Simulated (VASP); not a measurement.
Input of a VASP 6.6.1 run:

The input INCAR:

```
PREC = Accurate
ENCUT = 520
EDIFF = 1E-6
ISMEAR = -1
SIGMA = 0.02
LREAL = False
LASPH = True
NELM = 120
ALGO = Normal
ISIF = 2
LWAVE = False
LCHARG = False
GGA = PE
IVDW = 12
NBANDS = 57
GGA_COMPAT = False
```

Contents of KPOINTS:

```
Automatic mesh
0
Gamma
  1 1 1
```

File POSCAR:

```
H3C2N3
1.0
    7.3154980000      0.0000000000      0.0000000000
    0.0000000000      7.3154980000      0.0000000000
    0.0000000000      0.0000000000      7.3154980000
N C H
9 6 9
Direct
    0.4075594033      0.9642679145      0.7321169386
    0.4372361253      1.0848201995      0.6556901526
    0.7642268510      0.3037113810      0.1418768756
    0.7546854637      0.4141891639      0.2411182397
    0.8876224148      0.7453764597      0.8095826149
    0.8206276593      0.7927826650      0.6798716916
    0.9879846868      0.1310095362      0.8376873317
    0.3580754174      0.5233546643      0.3992756201
    1.1109018142      0.9084959083      0.3402502468
    0.9239699061      0.4242226572      0.6431141120
    0.9524026936      0.2687445202      0.7564488433
    0.3520197805      0.2602556928      0.1440640131
    0.3512132735      0.3920443967      0.3045588967
    0.7602353251      0.8293898789      0.2473515815
    0.9470578763      0.8816624651      0.3140045968
    0.9934662001      0.3814094406      0.5107376149
    0.7818333079      0.4511107788      0.6047298489
    0.9933021648      0.5421913860      0.6949219315
    0.2360194754      0.3021393759      0.0604880215
    0.4758117629      0.2816076226      0.0601736204
    0.3371472455      0.1033695860      0.1987287810
    0.6547332799      0.7880529801      0.3576243203
    0.6838768871      0.9228763373      0.1737407351
    0.7845672297      0.7083728271      0.1537284270
```

Potentials or basis: VASP PAW PBE potentials, release 64 (N, C, H).

Command:

```console
$ cat potpaw_PBE.64/N/POTCAR potpaw_PBE.64/C/POTCAR potpaw_PBE.64/H/POTCAR > POTCAR
$ mpirun -np 1 vasp_gam > vasp.out
```

(1) What does it give for the pressure?

(2) What does it give for the dispersion energy per atom?

(3) Estimate the largest force.

Answers

(1) -0.5 GPa.

(2) -0.048 eV.

(3) 8.376 eV/Å.

Caveat: the k points lie up to 0.86 Å⁻¹ apart, too coarse for converged energies, forces and pressures; the standard files for N, O and F lose accuracy on very short bonds; the atoms stand as in a frame of molecular dynamics.

Time and hardware: the PBE+D3(BJ) single point behind this (24 atoms in its input) took 35 s (wall time) on one MPI rank of Intel Xeon 8481C. The host was shared, so the time is rough.
